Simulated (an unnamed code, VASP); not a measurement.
**Two plane-wave programs on Y2Be2N**

Contents of INCAR:

```
SYSTEM = Y2Be2N
PREC     = Accurate       ! precision mode
ENCUT    = 520            ! plane-wave cutoff, eV
EDIFF    = 1E-6           ! SCF threshold, eV
ISMEAR   = 0              ! smearing method
SIGMA    = 0.1            ! smearing width, eV
LREAL    = .False.        ! projectors in reciprocal space
LASPH    = .True.         ! aspherical terms in the spheres
NELM     = 100            ! most SCF steps
ALGO     = Normal         ! electronic algorithm
ISIF     = 2              ! what is computed and relaxed
LWAVE    = .False.        ! write WAVECAR
LCHARG   = .False.        ! write CHGCAR
GGA      = PE             ! functional
NBANDS   = 24             ! bands
```

KPOINTS

```
regular mesh
0
Gamma
  6 6 6
  0 0 0
```

The input POSCAR:

```
Y2Be2N
1.0
   -1.9120316000      2.5132690800      3.7967424500
    1.9120316000     -2.5132690800      3.7967424500
    1.9120316000      2.5132690800     -3.7967424500
Y Be N
2 2 1
Direct
    0.7025882100      0.2025882100      0.5000000000
    0.2974117900      0.7974117900      0.5000000000
    0.7097414700      0.5000000000      0.2097414700
    0.2902585300      0.5000000000      0.7902585300
    0.0000000000      0.0000000000      0.0000000000
```

Input for the unnamed code:

```yaml
crystal:
  lattice:
    - [-1.9120316, 2.51326908, 3.79674245]
    - [1.9120316, -2.51326908, 3.79674245]
    - [1.9120316, 2.51326908, -3.79674245]
  atoms:
    - { symbol: "Y", position: [0.70258821, 0.20258821, 0.5] }
    - { symbol: "Y", position: [0.29741179, 0.79741179, 0.5] }
    - { symbol: Be, position: [0.70974147, 0.5, 0.20974147] }
    - { symbol: Be, position: [0.29025853, 0.5, 0.79025853] }
    - { symbol: "N", position: [0.0, 0.0, 0.0] }
basis:
  ecutwfc: 420
kpoints:
  mp_grid: { grid: [6, 6, 6] }
hamiltonian:
  xc: pbe
scf:
  occupations: { method: gaussian, width: 0.1 }
  lower_state_search: "off"
output:
  forces: true
  stress: true
  eigenvalues: true
```

Change from the starting cell: species swapped into the Pr2Ni2Sn type (Immm, No. 71).

Alike in both runs: task single point; functional PBE; k mesh 6 × 6 × 6; occupations gaussian, width 0.1 eV; no spin polarisation.

```csv
,VASP,unnamed code
version,VASP 6.6.1,unnamed code
potentials or method,"VASP PAW PBE potentials, release 64 (Y_sv, Be, N)","scalar-relativistic, plane waves, PAW"
plane-wave cutoff (eV),520,420
valence electrons in the cell,31,31
```

```csv
,VASP,unnamed code,unnamed code less VASP
gap on the k mesh at the Fermi level (eV),none,none,-
pressure (GPa),7.3,7.4,+0.08
"traceless stress, the component that is largest in VASP (GPa)",11.39,11.40,+0.014
rms of the force components (eV/Å),0.673,0.671,-0.0021
```

Atom by atom the forces differ by 0.003 eV/Å (rms over components). A gap of «none» marks a metal or a gap that the smearing closes. The functional is the same, so the differences come from potentials, cutoffs and numerics.

Cost of the runs:

|  | unnamed code | VASP |
| --- | --- | --- |
| wall time | 1.9 s | not given |
| run on | 1 thread | 1 core |
| processor | Intel Xeon 6975P-C (Granite Rapids) | AMD EPYC 7R43 (Zen 3) |
| launch command | `dft run input.yaml --threads 1 --pin off --max-ram 2560MiB --backend cpu --events-out ev --progress --plain --runs-dir out` | `mpirun -np 1 vasp_std > vasp.out` |

Each time is that of a single run on a shared host, so it is rough. A run may also have computed things that aren't shown. The unnamed code was a development build. These times show the scale of the cost.
